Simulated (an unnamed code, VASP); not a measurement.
# Two plane-wave programs on SbBr2N2

```
Sb N Br
1.0
     4.18345    4.18345    0.00000
     4.18345   -4.18345    0.00000
     0.00000    0.00000   -4.18345
Sb N Br
1 2 2
Direct
  0.00000 0.00000 0.00000
  0.25000 0.75000 0.00000
  0.75000 0.25000 0.00000
  0.25000 0.25000 0.50000
  0.75000 0.75000 0.50000
```

Alike in both runs: task single point; functional r2SCAN; k mesh 3 × 3 × 4; no spin polarisation.

|  | VASP | unnamed code |
| --- | --- | --- |
| version | VASP 6.6.1 | unnamed code |
| potentials or method | VASP PAW PBE potentials, release 64 (Sb_d_GW, N, Br) | PAW plane waves |
| plane-wave cutoff (eV) | 770 | 500 |
| occupations | fermi-dirac, width 0.1 eV | fermi-dirac |
| valence electrons in the cell | 39 | 39 |

|  | VASP | unnamed code | unnamed code less VASP |
| --- | --- | --- | --- |
| gap on the k mesh at the Fermi level (eV) | none | none | - |
| pressure (GPa) | -6.8 | -6.9 | -0.06 |
| traceless stress, the component that is largest in VASP (GPa) | -4.02 | -4.14 | -0.120 |
| rms of the force components (eV/Å) | 0.772 | 0.787 | +0.0158 |

VASP's potentials were made for PBE, not for r2SCAN. Atom by atom the forces differ by 0.016 eV/Å (rms over components). A gap of «none» marks a metal or a gap that the smearing closes.

The k mesh is coarse, so the values compare programs but aren't converged. Neither program's run includes spin-orbit coupling.
